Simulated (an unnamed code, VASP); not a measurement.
Two plane-wave programs on I

```
CELL_PARAMETERS angstrom
14.00000 0.00000 0.00000
0.00000 14.40000 0.00000
0.00000 0.00000 14.80000
ATOMIC_POSITIONS crystal
I 0.50000 0.50000 0.50000
```

Alike in both runs: task single point; functional PBE; k mesh 1 × 1 × 1; occupations fermi-dirac, width 0.01 eV; collinear spin.

```csv
,VASP,unnamed code
version,VASP 6.6.1,unnamed code
potentials or method,"VASP PAW PBE potentials, release 64 (I)","plane waves (420 eV) with PAW, scalar-relativistic"
plane-wave cutoff (eV),400,420
valence electrons in the cell,7,17
```

```csv
,VASP,unnamed code,unnamed code less VASP
net moment per atom (μB),1.00,1.00,0.000
size of the moment on the site where the two differ most (μB),0.57,1.00,+0.430
```

Site moments also hang on the region over which each program counts them. VASP's potentials hold 7 valence electrons a cell and the unnamed code's 17, so a difference there can come from the potentials and not from the codes.

Neither program's run includes spin-orbit coupling.

Time and hardware:

|  | VASP | unnamed code |
| --- | --- | --- |
| wall time | not given | 80 s |
| run on | 1 core | 4 threads |
| processor | Intel Xeon 8259CL | Arm Neoverse V2 |
| launch command | `mpirun -np 1 vasp_gam > vasp.out` | `dft run input.yaml --threads 4 --pin off --max-ram 8192MiB --backend cpu --events-out ev --progress --plain --runs-dir out` |

Each run was timed once on a host shared with other jobs, which can slow it. A time includes anything else that the run computed. The unnamed code was a development build. These times show the scale of the cost.
